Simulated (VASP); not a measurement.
# MoH3 (P6_322) in VASP: single point with PBE

Aim: the single point of MoH3 with PBE.

Program: VASP 6.6.1. These are calculated values, not measurements. Logs are shortened: lines on timing, memory, paths and dates and some standing lists are left out, and cuts for length are marked.

## (1) The cell of the first run

The structure is hexagonal, space group P6_322 (No. 182). The conventional cell has a = 4.716 Å, b = 4.716 Å, c = 2.846 Å, α = 90.00°, β = 90.00°, γ = 120.00°. H (site symmetry 2) has 2 Mo at 1.84 Å and 8 H at 1.96 to 2.48 Å within 2.5 Å. Within 2.4 Å of Mo (site symmetry 32) lie 6 H at 1.84 Å.

## (2) Single point, PBE

POSCAR reads:

```
MoH3
1.0
    4.7159950729      0.0000000000      0.0000000000
   -2.3579975365      4.0841715372      0.0000000000
    0.0000000000      0.0000000000      2.8458418932
H Mo
6 2
Direct
    0.2846058476      0.0000000000      0.0000000000
    0.0000000000      0.2846058476      0.0000000000
    0.7153941524      0.7153941524      0.0000000000
    0.7153941524      0.0000000000      0.5000000000
    0.0000000000      0.7153941524      0.5000000000
    0.2846058476      0.2846058476      0.5000000000
    0.3333333333      0.6666666667      0.2500000000
    0.6666666667      0.3333333333      0.7500000000
```

INCAR.step1 reads:

```
  PREC = Accurate
  ENCUT = 400
  EDIFF = 1E-6
  ISMEAR = 0
  SIGMA = 0.1
  LREAL = F
  LASPH = T
  NELM = 120
  ALGO = Normal
  ISIF = 2
  LWAVE = F
  LCHARG = T
  LMAXMIX = 4
  GGA = PE
  NBANDS = 27
  GGA_COMPAT = F
  NEDOS = 2001
  LORBIT = 11
```

KPOINTS.step1 reads:

```
regular mesh
0
Gamma
  6 6 12
```

INCAR.step2 reads:

```
  PREC = Accurate
  ENCUT = 400
  EDIFF = 1E-6
  ISMEAR = -5
  SIGMA = 0.1
  LREAL = F
  LASPH = T
  NELM = 120
  ALGO = Normal
  ISIF = 2
  LWAVE = F
  LCHARG = F
  LMAXMIX = 4
  GGA = PE
  LORBIT = 11
  NEDOS = 2001
  ICHARG = 11
  GGA_COMPAT = F
```

KPOINTS.step2 reads:

```
regular mesh
0
Gamma
  9 9 18
```

Potentials or basis: VASP PAW PBE potentials, release 64 (H, Mo_sv).

Command:

```bash
$ cat potpaw_PBE.64/H/POTCAR potpaw_PBE.64/Mo_sv/POTCAR > POTCAR
$ cp INCAR.step1 INCAR
$ cp KPOINTS.step1 KPOINTS
$ mpirun -np 1 vasp_std > vasp.out
$ cp INCAR.step2 INCAR
$ cp KPOINTS.step2 KPOINTS
$ mpirun -np 1 vasp_std > vasp.out
```

OUTCAR:

```text
PREC = Accurate
   ENCUT = 400
   EDIFF = 1E-6
   ISMEAR = -5
   LREAL = F
   LASPH = T
   NELM = 120
   ISIF = 2
   GGA = PE
   LORBIT = 11
   ICHARG = 11

 ion  position               nearest neighbor table
   1  0.285  0.000  0.000-   7 1.84   8 1.84
   2  0.000  0.285  0.000-   8 1.84   7 1.84
   3  0.715  0.715  0.000-   8 1.84   7 1.84
   4  0.715  0.000  0.500-   8 1.84   7 1.84
   5  0.000  0.715  0.500-   7 1.84   8 1.84
   6  0.285  0.285  0.500-   7 1.84   8 1.84
   7  0.333  0.667  0.250-   1 1.84   5 1.84   2 1.84   4 1.84   6 1.84   3 1.84   8 3.07   8 3.07
                             8 3.07   8 3.07   8 3.07   8 3.07
   8  0.667  0.333  0.750-   4 1.84   2 1.84   5 1.84   1 1.84   3 1.84   6 1.84   7 3.07   7 3.07
                             7 3.07   7 3.07   7 3.07   7 3.07

  LATTYP: Found a hexagonal cell.
 ALAT       =     4.7159950729
 C/A-ratio  =     0.6034446282

  Lattice vectors:

 A1 = (   4.7159950729,   0.0000000000,   0.0000000000)
 A2 = (  -2.3579975365,   4.0841715372,   0.0000000000)
 A3 = (   0.0000000000,   0.0000000000,   2.8458418932)

Analysis of symmetry for initial positions (statically):
=====================================================================
 Subroutine PRICEL returns:
 Original cell was already a primitive cell.

 Routine SETGRP: Setting up the symmetry group for a
 hexagonal supercell.

 Subroutine GETGRP returns: Found 12 space group operations
 (whereof  6 operations were pure point group operations)
 out of a pool of 24 trial point group operations.

The static configuration has the point symmetry D_3 .
 The point group associated with its full space group is D_6 .

Analysis of symmetry for dynamics (positions and initial velocities):
=====================================================================
 Subroutine PRICEL returns:
 Original cell was already a primitive cell.

 Routine SETGRP: Setting up the symmetry group for a
 hexagonal supercell.

 Subroutine GETGRP returns: Found 12 space group operations
 (whereof  6 operations were pure point group operations)
 out of a pool of 24 trial point group operations.

The dynamic configuration has the point symmetry D_3 .
 The point group associated with its full space group is D_6 .

 Subroutine INISYM returns: Found 12 space group operations
 (whereof  6 operations are pure point group operations),
 and found     1 'primitive' translations

----------------------------------------------------------------------------------------

                                     Primitive cell

  volume of cell :      54.8136

  direct lattice vectors                    reciprocal lattice vectors
     4.715995073  0.000000000  0.000000000     0.212044327  0.122423849  0.000000000
    -2.357997537  4.084171537  0.000000000     0.000000000  0.244847698  0.000000000
     0.000000000  0.000000000  2.845841893     0.000000000  0.000000000  0.351389865

  length of vectors
     4.715995073  4.715995073  2.845841893     0.244847698  0.244847698  0.351389865

  position of ions in fractional coordinates (direct lattice)
     0.284605848  0.000000000  0.000000000
     0.000000000  0.284605848  0.000000000
     0.715394152  0.715394152  0.000000000
     0.715394152  0.000000000  0.500000000
     0.000000000  0.715394152  0.500000000
     0.284605848  0.284605848  0.500000000
     0.333333333  0.666666667  0.250000000
     0.666666667  0.333333333  0.750000000

  ion indices of the primitive-cell ions
   primitive index   ion index
                 1           1
                 2           2
                 3           3
                 4           4
                 5           5
                 6           6
                 7           7
                 8           8

----------------------------------------------------------------------------------------

 KPOINTS: regular mesh

Automatic generation of k-mesh.
 Grid dimensions read from file:
 generate k-points for:    9    9   18

 Generating k-lattice:

  Cartesian coordinates                     Fractional coordinates (reciprocal lattice)
     0.023560481  0.013602650  0.000000000     0.111111111  0.000000000  0.000000000
     0.000000000  0.027205300  0.000000000     0.000000000  0.111111111  0.000000000
     0.000000000  0.000000000  0.019521659     0.000000000  0.000000000  0.055555556

  Length of vectors
     0.027205300  0.027205300  0.019521659

  Shift w.r.t. Gamma in fractional coordinates (k-lattice)
     0.000000000  0.000000000  0.000000000

 TETIRR: Found   1476 inequivalent tetrahedra from     8748

 Subroutine IBZKPT returns following result:
 ===========================================

 Found    120 irreducible k-points:

 Following reciprocal coordinates:
            Coordinates               Weight
  0.000000  0.000000  0.000000      1.000000
  0.111111  0.000000  0.000000      6.000000
  0.222222  0.000000  0.000000      6.000000
  0.333333  0.000000  0.000000      6.000000
  0.444444  0.000000  0.000000      6.000000
  0.111111  0.111111  0.000000      6.000000
[... 16 lines left out ...]
  0.333333  0.222222  0.055556     24.000000
  0.333333  0.333333  0.055556      4.000000
 [... further k-points ...]
   k-points           NKPTS =    120   k-points in BZ     NKDIM =    120   number of bands    NBANDS=     22
   number of dos      NEDOS =   2001   number of ions     NIONS =      8
   total plane-waves  NPLWV =  20480
   dimension x,y,z NGX =    32 NGY =   32 NGZ =   20
   dimension x,y,z NGXF=    64 NGYF=   64 NGZF=   40
   ions per type =               6   2
   NGX,Y,Z   is equivalent  to a cutoff of  11.28, 11.28, 11.68 a.u.
   NGXF,Y,Z  is equivalent  to a cutoff of  22.56, 22.56, 23.37 a.u.
 SYSTEM =  unknown system
   PREC   = accura    normal or accurate (medium, high low for compatibility)
   ISTART =      0    job   : 0-new  1-cont  2-samecut
   ICHARG =     11    charge: 1-file 2-atom 10-const
   ISPIN  =      1    spin polarized calculation?
   LNONCOLLINEAR =      F non collinear calculations
   LSORBIT =      F    spin-orbit coupling
   LASPH  =      T    aspherical Exc in radial PAW
   ENCUT  =  400.0 eV  29.40 Ry    5.42 a.u.   7.69  7.69  4.64*2*pi/ulx,y,z
   NELM   =    120;   NELMIN=  2; NELMDL=  0     # of ELM steps
   EDIFF  = 0.1E-05   stopping-criterion for ELM
   LREAL  =      F    real-space projection
   EDIFFG = 0.1E-04   stopping-criterion for IOM
   NSW    =      0    number of steps for IOM
   IBRION =     -1    ionic relax: 0-MD 1-quasi-New 2-CG
   NFREE  =      0    steps in history (QN), initial steepest desc. (CG)
   ISIF   =      2    stress and relaxation
   ISYM   =      2    0-nonsym 1-usesym 2-fastsym
   POTIM  = 0.5000    time-step for ionic-motion
   TEBEG  =    0.0;   TEEND  =   0.0 temperature during run
   PSTRESS=    0.0 pullay stress
   NELECT =      34.0000    total number of electrons
   NUPDOWN=      -1.0000    fix difference up-down
   EMIN   =  10.00;   EMAX   =-10.00  energy-range for DOS
   EFERMI =   0.00;   METHOD = LEGACY
   ISMEAR =    -5;   SIGMA  =   0.10  broadening in eV -4-tet -1-fermi 0-gaus
   EFERMI_NEDOS =   21; number of points for ismear=-14 and -15
   IALGO  =     38    algorithm
   IMIX   =      4    mixing-type and parameters
     AMIX     =   0.40;   BMIX     =  1.00
     AMIX_MAG =   1.60;   BMIX_MAG =  1.00
  volume/ion in A,a.u.               =       6.85        46.24
  Fermi-wavevector in a.u.,A,eV,Ry     =   1.396170  2.638380 26.521727  1.949292
  Thomas-Fermi vector in A             =   2.519551
   LORBIT       =     11    0 simple, 1 ext, 2 COOP (PROOUT), +10 PAW based schemes
   GGA     = PE    functional components
   LHFCALC =     F    Hartree Fock is set to
   AEXX    =    0.0000 exact exchange contribution
   IVDW    =     0    specifies the selected vdW correction
   LEPSILON=     F    determine dielectric tensor
   LRPA    =     F    only Hartree local field effects (RPA)
 non-spin polarized calculation
 Fermi weights with tetrahedron method with Bloechl corrections
  energy-cutoff  :      400.00
  volume of cell :       54.81
 maximum number of plane-waves:      1030
 NGX is ok and might be reduce to    32

 number of electron      34.0000016 magnetization

 Free energy of the ion-electron system (eV)
  ---------------------------------------------------
  ext. energy  EPLUGINS =         0.00000000
  ---------------------------------------------------
  free energy    TOTEN  =       -39.64790032 eV

  energy without entropy =      -39.64790032  energy(sigma->0) =      -39.64790032

 E-fermi :   7.0305     XC(G=0): -11.6884

 val. band max:        7.1052199089   @ k =   0.0000   0.0000   0.2778
 cond. band min:       6.9777080293   @ k =   0.3333   0.0000   0.5000
 fundamental gap:     -0.1275118797
 Fermi energy:         7.0304636506

 k-point     1 :       0.0000    0.0000    0.0000
  band No.  band energies     occupation
      1     -53.9557      2.00000
      2     -53.8680      2.00000
      3     -28.2129      2.00000
      4     -28.2129      2.00000
      5     -27.8787      2.00000
      6     -27.8786      2.00000
[... 14 lines left out ...]
     21       9.7475      0.00000
     22       9.7475      0.00000

 k-point     2 :       0.1111    0.0000    0.0000
  band No.  band energies     occupation
      1     -53.9534      2.00000
      2     -53.8704      2.00000
      3     -28.2190      2.00000
      4     -28.2074      2.00000
      5     -27.8858      2.00000
      6     -27.8728      2.00000
[... 542 lines left out ...]
 k-point    24 :       0.3333    0.3333    0.0556
  band No.  band energies     occupation
      1     -53.9098      2.00000
      2     -53.9098      2.00000
      3     -28.2778      2.00000
      4     -28.0520      2.00000
      5     -28.0492      2.00000
      6     -27.8137      2.00000
[... 14 lines left out ...]
     21       9.5262      0.00000
     22      12.9676      0.00000

 [... further k-points ...]

------------------------ aborting loop because EDIFF is reached ----------------------------------------

  FORCE on cell =-STRESS in cart. coord.  units (eV):
  Direction    XX          YY          ZZ          XY          YZ          ZX
  --------------------------------------------------------------------------------------
  -------------------------------------------------------------------------------------
  Total       -0.3962220     -0.3962220     -0.9822766      0.0000000      0.0000000      0.0000000
  in kB      -11.5813992    -11.5813992    -28.7115269      0.0000000      0.0000000      0.0000000
  external PRESSURE =     -17.2914418 kB  Pullay stress =       0.0000000 kB

 VOLUME and BASIS-vectors are now :
 -----------------------------------------------------------------------------
  energy-cutoff  :      400.00
  volume of cell :       54.81
      direct lattice vectors                 reciprocal lattice vectors
     4.715995073  0.000000000  0.000000000     0.212044327  0.122423849  0.000000000
    -2.357997537  4.084171537  0.000000000     0.000000000  0.244847698  0.000000000
     0.000000000  0.000000000  2.845841893     0.000000000  0.000000000  0.351389865

 POSITION                                       TOTAL-FORCE (eV/Angst)
 -----------------------------------------------------------------------------------
      1.34220      0.00000      0.00000        -0.001755     -0.000000      0.000000
     -0.67110      1.16238      0.00000         0.000878     -0.001520     -0.000000
      1.68690      2.92179      0.00000         0.000878      0.001520     -0.000000
      3.37380      0.00000      1.42292         0.001755     -0.000000     -0.000000
     -1.68690      2.92179      1.42292        -0.000878      0.001520     -0.000000
      0.67110      1.16238      1.42292        -0.000878     -0.001520     -0.000000
     -0.00000      2.72278      0.71146        -0.000000      0.000000     -0.000000
      2.35800      1.36139      2.13438        -0.000000     -0.000000     -0.000000
 -----------------------------------------------------------------------------------
    total drift:                                0.000000     -0.000000      0.000000

  FREE ENERGIE OF THE ION-ELECTRON SYSTEM (eV)
  ---------------------------------------------------
  free  energy   TOTEN  =       -39.6479003222 eV

  energy  without entropy=      -39.6479003222  energy(sigma->0) =      -39.64790032

 total charge

# of ion       s       p       d       tot
------------------------------------------
    1        0.533   0.019   0.000   0.552
    2        0.533   0.019   0.000   0.552
    3        0.533   0.019   0.000   0.552
    4        0.533   0.019   0.000   0.552
    5        0.533   0.019   0.000   0.552
    6        0.533   0.019   0.000   0.552
    7        2.297   6.211   3.937  12.444
    8        2.297   6.211   3.937  12.444
--------------------------------------------------
tot          7.793  12.535   7.874  28.202
```

Wall time 61 s (1 thread of Intel Xeon (Emerald Rapids), shared host); peak memory 0.2 GiB.

What came out:

* Valence electrons inside the program's atomic spheres: H 0.55; Mo 12.44
